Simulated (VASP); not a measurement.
# Ga2AsP (R3m) in VASP: G0W0 quasiparticle levels with r2SCAN

Aim: the G0W0 quasiparticle levels of Ga2AsP with r2SCAN.

All numbers are computed with VASP 6.6.1; they aren't measurements. Logs are shortened: lines on timing, memory, paths and dates and some standing lists are left out, and cuts for length are marked.

## Step 1: The cell of the first run

The structure is trigonal, space group R3m (No. 160). Conventional cell: a = 3.930 Å, b = 3.930 Å, c = 19.260 Å, α = 90.00°, β = 90.00°, γ = 120.00°. P (site symmetry 3m) has 4 Ga at 2.36 to 2.39 Å within 3.1 Å. As (site symmetry 3m) has 4 Ga at 2.42 to 2.45 Å within 3.2 Å. Within 3.2 Å of Ga (site symmetry 3m) lie 3 P at 2.39 Å and 1 As at 2.45 Å. Within 3.1 Å of Ga (site symmetry 3m) lie 1 P at 2.36 Å and 3 As at 2.42 Å.

## Step 2: G0W0 quasiparticle levels, r2SCAN

The input, POSCAR:

```
Ga2AsP
1.0
    1.9649260696      1.1344505953      6.4199613470
   -1.9649260696      1.1344505953      6.4199613470
    0.0000000000     -2.2689011905      6.4199613470
P As Ga
1 1 2
Direct
   -0.0000505146     -0.0000505146     -0.0000505146
    0.5001237223      0.5001237223      0.5001237223
    0.6273892172      0.6273892172      0.6273892172
    0.1225375751      0.1225375751      0.1225375751
```

The input, INCAR.step1:

```
PREC = Accurate ; ENCUT = 500
EDIFF = 1E-8 ; ISMEAR = 0
SIGMA = 0.01 ; LREAL = False
LASPH = True ; NELM = 80
ALGO = Normal ; LWAVE = True
LCHARG = False ; METAGGA = R2SCAN
LMIXTAU = True
```

The input, INCAR.step2:

```
PREC = Accurate ; ENCUT = 500
EDIFF = 1E-8 ; ISMEAR = 0
SIGMA = 0.01 ; LREAL = False
LASPH = True ; NELM = 1
ALGO = Exact ; LWAVE = True
LCHARG = False ; METAGGA = R2SCAN
LMIXTAU = True ; NBANDS = 488
LOPTICS = True ; ISTART = 1
```

The input, INCAR.step3:

```
PREC = Accurate ; ENCUT = 500
EDIFF = 1E-8 ; ISMEAR = 0
SIGMA = 0.01 ; LREAL = False
LASPH = True ; ALGO = EVGW0
LWAVE = False ; LCHARG = False
METAGGA = R2SCAN ; LMIXTAU = True
NELMGW = 1 ; NBANDS = 488
ENCUTGW = 180.0 ; NOMEGA = 48
PRECFOCK = Fast ; ISTART = 1
NBANDSGW = 26
```

The input, KPOINTS:

```
Automatic mesh
0
Gamma
  4 4 4
```

Potentials or basis: VASP PAW PBE potentials, release 64 (P_GW, As_GW, Ga_d_GW).

Command:

```bash
$ cat potpaw_PBE.64/P_GW/POTCAR potpaw_PBE.64/As_GW/POTCAR potpaw_PBE.64/Ga_d_GW/POTCAR > POTCAR
$ cp INCAR.step1 INCAR
$ mpirun -np 1 vasp_std > vasp.out
$ cp INCAR.step2 INCAR
$ mpirun -np 1 vasp_std > vasp.out
$ cp INCAR.step3 INCAR
$ mpirun -np 1 vasp_std > vasp.out
```

OUTCAR:

```text
PREC = Accurate
   ENCUT = 500
   EDIFF = 1E-8
   ISMEAR = 0
   LREAL = False
   LASPH = True
   METAGGA = R2SCAN
   NELMGW = 1
   ENCUTGW = 180.0
   PRECFOCK = Fast
   ISTART = 1

 ion  position               nearest neighbor table
   1  1.000  1.000  1.000-   4 2.36   3 2.39   3 2.39   3 2.39
   2  0.500  0.500  0.500-   4 2.42   4 2.42   4 2.42   3 2.45
   3  0.627  0.627  0.627-   1 2.39   1 2.39   1 2.39   2 2.45
   4  0.123  0.123  0.123-   1 2.36   2 2.42   2 2.42   2 2.42

  LATTYP: Found a trigonal (rhomboedric) cell.
 ALAT       =     6.8090980540
 COS(alpha) =     0.8334505325

  Lattice vectors:

 A1 = (   1.9649260696,   1.1344505953,   6.4199613470)
 A2 = (  -1.9649260696,   1.1344505953,   6.4199613470)
 A3 = (   0.0000000000,  -2.2689011905,   6.4199613470)

Analysis of symmetry for initial positions (statically):
=====================================================================
 Subroutine PRICEL returns:
 Original cell was already a primitive cell.

 Routine SETGRP: Setting up the symmetry group for a
 trigonal (rhombohedral) supercell.

 Subroutine GETGRP returns: Found  6 space group operations
 (whereof  6 operations were pure point group operations)
 out of a pool of 12 trial point group operations.

The static configuration has the point symmetry C_3v.

Analysis of symmetry for dynamics (positions and initial velocities):
=====================================================================
 Subroutine PRICEL returns:
 Original cell was already a primitive cell.

 Routine SETGRP: Setting up the symmetry group for a
 trigonal (rhombohedral) supercell.

 Subroutine GETGRP returns: Found  6 space group operations
 (whereof  6 operations were pure point group operations)
 out of a pool of 12 trial point group operations.

The dynamic configuration has the point symmetry C_3v.

 Subroutine INISYM returns: Found  6 space group operations
 (whereof  6 operations are pure point group operations),
 and found     1 'primitive' translations

----------------------------------------------------------------------------------------

                                     Primitive cell

  volume of cell :      85.8649

  direct lattice vectors                    reciprocal lattice vectors
     1.964926070  1.134450595  6.419961347     0.254462500  0.146913993  0.051921393
    -1.964926070  1.134450595  6.419961347    -0.254462500  0.146913993  0.051921393
     0.000000000 -2.268901190  6.419961347     0.000000000 -0.293827986  0.051921393

  length of vectors
     6.809098054  6.809098054  6.809098054     0.298380154  0.298380154  0.298380154

  position of ions in fractional coordinates (direct lattice)
     0.999949485  0.999949485  0.999949485
     0.500123722  0.500123722  0.500123722
     0.627389217  0.627389217  0.627389217
     0.122537575  0.122537575  0.122537575

  ion indices of the primitive-cell ions
   primitive index   ion index
                 1           1
                 2           2
                 3           3
                 4           4

----------------------------------------------------------------------------------------

 KPOINTS: Automatic mesh

Automatic generation of k-mesh.
 Grid dimensions read from file:
 generate k-points for:    4    4    4

 Generating k-lattice:

  Cartesian coordinates                     Fractional coordinates (reciprocal lattice)
     0.063615625  0.036728498  0.012980348     0.250000000  0.000000000  0.000000000
    -0.063615625  0.036728498  0.012980348     0.000000000  0.250000000  0.000000000
     0.000000000 -0.073456996  0.012980348     0.000000000  0.000000000  0.250000000

  Length of vectors
     0.074595038  0.074595038  0.074595038

  Shift w.r.t. Gamma in fractional coordinates (k-lattice)
     0.000000000  0.000000000  0.000000000

 Subroutine IBZKPT returns following result:
 ===========================================

 Found     13 irreducible k-points:

 Following reciprocal coordinates:
            Coordinates               Weight
  0.000000  0.000000  0.000000      1.000000
  0.250000 -0.000000 -0.000000      6.000000
  0.500000 -0.000000 -0.000000      3.000000
  0.250000  0.250000 -0.000000      6.000000
  0.500000  0.250000 -0.000000     12.000000
 -0.250000  0.250000  0.000000      6.000000
  0.500000  0.500000 -0.000000      3.000000
  0.250000  0.250000  0.250000      2.000000
  0.500000  0.250000  0.250000      6.000000
 -0.250000  0.250000  0.250000      6.000000
  0.500000  0.500000  0.250000      6.000000
 -0.250000  0.500000  0.250000      6.000000
  0.500000  0.500000  0.500000      1.000000
   k-points           NKPTS =     13   k-points in BZ     NKDIM =     64   number of bands    NBANDS=    488
   number of dos      NEDOS =    301   number of ions     NIONS =      4
   total plane-waves  NPLWV = 125000
   dimension x,y,z NGX =    50 NGY =   50 NGZ =   50
   dimension x,y,z NGXF=   100 NGYF=  100 NGZF=  100
   ions per type =               1   1   2
   NGX,Y,Z   is equivalent  to a cutoff of  12.21, 12.21, 12.21 a.u.
   NGXF,Y,Z  is equivalent  to a cutoff of  24.42, 24.42, 24.42 a.u.
 SYSTEM =  unknown system
   PREC   = accura    normal or accurate (medium, high low for compatibility)
   ISTART =      1    job   : 0-new  1-cont  2-samecut
   ICHARG =      0    charge: 1-file 2-atom 10-const
   ISPIN  =      1    spin polarized calculation?
   LNONCOLLINEAR =      F non collinear calculations
   LSORBIT =      F    spin-orbit coupling
   LASPH  =      T    aspherical Exc in radial PAW
   ENCUT  =  500.0 eV  36.75 Ry    6.06 a.u.  12.41 12.41 12.41*2*pi/ulx,y,z
   NELM   =     60;   NELMIN=  2; NELMDL=  0     # of ELM steps
   EDIFF  = 0.1E-07   stopping-criterion for ELM
   LREAL  =      F    real-space projection
   EDIFFG = 0.1E-06   stopping-criterion for IOM
   NSW    =      0    number of steps for IOM
   IBRION =     -1    ionic relax: 0-MD 1-quasi-New 2-CG
   NFREE  =      0    steps in history (QN), initial steepest desc. (CG)
   ISIF   =      0    stress and relaxation
   ISYM   =      3    0-nonsym 1-usesym 2-fastsym
   POTIM  = 0.5000    time-step for ionic-motion
   TEBEG  =    0.0;   TEEND  =   0.0 temperature during run
   PSTRESS=    0.0 pullay stress
   NELECT =      36.0000    total number of electrons
   NUPDOWN=      -1.0000    fix difference up-down
   EMIN   =  10.00;   EMAX   =-10.00  energy-range for DOS
   EFERMI =   0.00;   METHOD = LEGACY
   ISMEAR =     0;   SIGMA  =   0.01  broadening in eV -4-tet -1-fermi 0-gaus
   EFERMI_NEDOS =   21; number of points for ismear=-14 and -15
   IALGO  =     38    algorithm
   IMIX   =      4    mixing-type and parameters
     AMIX     =   0.40;   BMIX     =  1.00
     AMIX_MAG =   1.60;   BMIX_MAG =  1.00
  volume/ion in A,a.u.               =      21.47       144.86
  Fermi-wavevector in a.u.,A,eV,Ry     =   1.225285  2.315453 20.426750  1.501324
  Thomas-Fermi vector in A             =   2.360329
   LORBIT       =      0    0 simple, 1 ext, 2 COOP (PROOUT), +10 PAW based schemes
   METAGGA = R2SCAN    functional components
   LHFCALC =     T    Hartree Fock is set to
   PRECFOCK=fast      Normal, Fast or Accurate (Low or Medium for compatibility)
   ENCUT4O =  -1.0   cutoff for four orbital integrals eV
   NKREDX  =     1    reduce k-point grid by
   NKREDY  =     1    reduce k-point grid by
   NKREDZ  =     1    reduce k-point grid by
   AEXX    =    1.0000 exact exchange contribution
   HFSCREEN=    0.0000 screening length (either q_TF or 0.3 A-1)
   HFSCREENC=   0.0000 screening length for correlation (either q_TF or 0.3 A-1)
   ENCUTFOCK=  -1.0 apply spherical cutoff to Coloumb kernel
   IVDW    =     0    specifies the selected vdW correction
   LEPSILON=     F    determine dielectric tensor
   LRPA    =     F    only Hartree local field effects (RPA)
   LRPAFORCE           =     F    calculate RPA forces
   ENCUTGW             = 180.0    cutoff for response function in eV
   ENCUTGWSOFT         = 144.0    soft cutoff for Coulomb kernel in GW response function in eV
   ENCUTLF             =  -1.0    cutoff for local field effects
   NELMGW              =     1    number of iterations in solving QP/BSE equation
   NELMHF              =     1    number of iterations in the inner HF iteration
   NKREDLFX            =     1    NKREDLFY  =   1   NKREDLFZ  =   1
 non-spin polarized calculation
 Gauss-broadening in eV      SIGMA  =   0.01
  energy-cutoff  :      500.00
  volume of cell :       85.86
 maximum number of plane-waves:      2191
 NGX is ok and might be reduce to    50
  NGX = 28; NGY = 28; NGZ = 28
   NGX = 25   NGY = 25   NGZ = 25
 maximum number of plane-waves:       501

 QP shifts <psi_nk| G(iteration)W_0 |psi_nk>: iteration 1
 for sc-GW calculations column KS-energies equals QP-energies in previous step
 and V_xc(KS)=  KS-energies - (<T + V_ion + V_H > + <T+V_H+V_ion>^1  + <V_x>^1)

 k-point   1 :       0.0000    0.0000    0.0000
  band No.  KS-energies  QP-energies   sigma(KS)   V_xc(KS)     V^pw_x(r,r')   Z            occupation Imag(sigma)

      1     -11.3942     -13.0472     -24.8278     -22.4087     -34.6754       0.6833       2.0000       0.2232
      2     -11.3214     -13.0449     -25.2342     -22.7243     -35.1544       0.6867       2.0000       0.1973
      3     -11.3214     -13.0449     -25.2342     -22.7243     -35.1544       0.6867       2.0000       0.1973
      4     -11.2398     -12.9871     -25.3420     -22.8012     -35.2385       0.6877       2.0000       0.1707
      5     -11.2398     -12.9871     -25.3420     -22.8012     -35.2385       0.6877       2.0000       0.1707
      6     -11.2214     -12.8979     -25.0275     -22.5910     -34.9340       0.6881       2.0000       0.2048
[... 18 lines left out ...]
     25       8.9118       8.9561      -9.7342      -9.7916      -5.2344       0.7709       0.0000      -0.1226
     26      12.3706      11.9987      -8.1049      -7.6172      -2.7558       0.7624       0.0000      -0.2609

 k-point   2 :       0.2500   -0.0000   -0.0000
  band No.  KS-energies  QP-energies   sigma(KS)   V_xc(KS)     V^pw_x(r,r')   Z            occupation Imag(sigma)

      1     -11.3995     -13.0482     -24.8108     -22.3995     -34.6664       0.6837       2.0000       0.2274
      2     -11.3420     -13.0359     -25.0336     -22.5705     -34.9163       0.6877       2.0000       0.2085
      3     -11.3053     -13.0372     -25.2745     -22.7601     -35.2011       0.6888       2.0000       0.1952
      4     -11.2472     -12.9951     -25.3116     -22.7746     -35.2033       0.6890       2.0000       0.1724
      5     -11.2339     -12.9939     -25.3583     -22.8149     -35.2588       0.6920       2.0000       0.1698
      6     -11.2261     -12.9038     -25.0324     -22.5898     -34.9368       0.6869       2.0000       0.2063
[... 318 lines left out ...]
     25      11.2843      11.2648     -10.1305     -10.1046      -4.9899       0.7555       0.0000      -0.2021
     26      11.4677      11.4256     -10.1027     -10.0468      -4.9164       0.7550       0.0000      -0.2120

 k-point  13 :       0.5000    0.5000    0.5000
  band No.  KS-energies  QP-energies   sigma(KS)   V_xc(KS)     V^pw_x(r,r')   Z            occupation Imag(sigma)

      1     -11.3856     -13.0545     -24.9019     -22.4665     -34.7608       0.6853       2.0000       0.2188
      2     -11.3199     -13.0486     -25.2402     -22.7299     -35.1613       0.6887       2.0000       0.1970
      3     -11.3199     -13.0486     -25.2402     -22.7299     -35.1613       0.6887       2.0000       0.1970
      4     -11.2377     -12.9503     -25.1749     -22.6837     -35.0625       0.6874       2.0000       0.1858
      5     -11.2377     -12.9503     -25.1749     -22.6837     -35.0625       0.6874       2.0000       0.1858
      6     -11.2377     -12.9503     -25.1749     -22.6837     -35.0625       0.6874       2.0000       0.1858
[... 18 lines left out ...]
     25      10.2160      10.1620     -10.4723     -10.4007      -5.4773       0.7548       0.0000      -0.1733
     26      10.7701      10.7437     -10.3645     -10.3295      -5.2818       0.7559       0.0000      -0.1903
```

Wall time 3.6 h (1 thread of Intel Xeon Platinum 8259CL at 2.50GHz (Skylake/Cascade Lake), shared host); peak memory 1.9 GiB.

Results:

```yaml
Quasiparticle_gap: 1.97 eV
Least_direct_quasiparticle_gap: 1.97 eV
Band_gap_of_the_starting_levels_on_the_mesh: 1.44 eV
Least_direct_gap_of_the_starting_levels_on_the_mesh: 1.44 eV
```

Caveat: the k points lie up to 0.47 Å⁻¹ apart; bands, screening cutoff and mesh are small and nothing is extrapolated, so the quasiparticle values aren't converged.
